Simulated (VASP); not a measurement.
Write the native input for VASP 6.6.1 that does the following.

```yaml
Task: single point
Functional: PBE
Potentials_or_basis: VASP PAW PBE potentials, release 64 (Zn, Cd, Se)
Cutoff: 520 eV
k_mesh: 4 × 4 × 4
Occupations: gaussian, width 0.1 eV
Spin: no spin polarisation
Dipole_correction: no
Further_INCAR_settings: ALGO = Normal; EDIFF = 1e-06; NBANDS = 56
```

The structure of Zn3Cd2Se5 lies in POSCAR:

```
Zn3Cd2Se5
1.0
    0.0010576030     -4.1806985586      0.0005731690
    4.1814630657     -0.0010041539      0.0008982379
   -2.0892737095      2.0886396007     14.8337566981
Zn Cd Se
3 2 5
Direct
    0.4072786495      0.4071691277      0.8140733076
    0.0001127125      0.0000181702     -0.0000106797
    0.5927004872      0.5929512670      0.1859166255
    0.8058344519      0.8051882537      0.6106447397
    0.1942858384      0.1943864864      0.3893456762
    0.3612242968      0.8610949531      0.7218085738
    0.9536915360      0.4536923926      0.9071058657
    0.5464417947      0.0465020150      0.0928986341
    0.1387872802      0.6389988330      0.2782073902
    0.7496429527      0.2499985012      0.5000098668
```

One way to write it, as run:

INCAR

```
SYSTEM = Zn3Cd2Se5
  ALGO = Normal
  EDIFF = 1E-6
  ENCUT = 520
  GGA = PE
  ISIF = 2
  ISMEAR = 0
  LASPH = .TRUE.
  LCHARG = .TRUE.
  LELF = .TRUE.
  LREAL = .FALSE.
  LVHAR = .TRUE.
  LWAVE = .FALSE.
  NBANDS = 56
  NELM = 80
  PREC = Accurate
  SIGMA = 0.1
```

KPOINTS

```
k-points
0
G
  4 4 4
  0 0 0
```

Potentials or basis: VASP PAW PBE potentials, release 64 (Zn, Cd, Se).

The run is started by

```sh
$ cat potpaw_PBE.64/Zn/POTCAR potpaw_PBE.64/Cd/POTCAR potpaw_PBE.64/Se/POTCAR > POTCAR
$ mpirun -np 1 vasp_std > vasp.out
```

It gave:

```yaml
Pressure: 0.2 GPa
Largest_force: 0.018 eV/Å
Band_gap_on_the_k_mesh: 0.77 eV
```

Caveat: semilocal functionals underestimate gaps, and a narrow one can read as zero.

Wall time 11 min on 1 thread of AMD EPYC 7R13 Processor (Zen 3), with other jobs on the host, peak memory 0.57 GiB.
